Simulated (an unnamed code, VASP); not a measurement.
**One calculation of YB, two programs**

```
Y B
1.0
     1.80585    1.04261    3.37450
    -1.80585    1.04261    3.37450
     0.00000   -2.08521    3.37450
Y B
1 1
Cartesian
  0.0000 0.0000 5.0617
  0.0000 0.0000 0.0000
```

Alike in both runs: functional PBE; k mesh 9 × 9 × 9; occupations gaussian, width 0.1 eV; no spin polarisation.

The unnamed code relaxed the structure, and its values are those at the end. VASP's run is a single point on that final structure, the one shown.

|  | VASP | unnamed code |
| --- | --- | --- |
| version | VASP 6.6.1 | unnamed code |
| potentials or method | VASP PAW PBE potentials, release 64 (Y_sv, B) | scalar-relativistic, plane waves, PAW |
| plane-wave cutoff (eV) | 500 | 420 |
| valence electrons in the cell | 14 | 14 |

|  | VASP | unnamed code | unnamed code less VASP |
| --- | --- | --- | --- |
| gap on the k mesh at the Fermi level (eV) | none | none | - |
| pressure (GPa) | -0.1 | 0.0 | +0.11 |

A gap of «none» marks a metal or a gap that the smearing closes. The functional is the same, so the differences come from potentials, cutoffs and numerics.
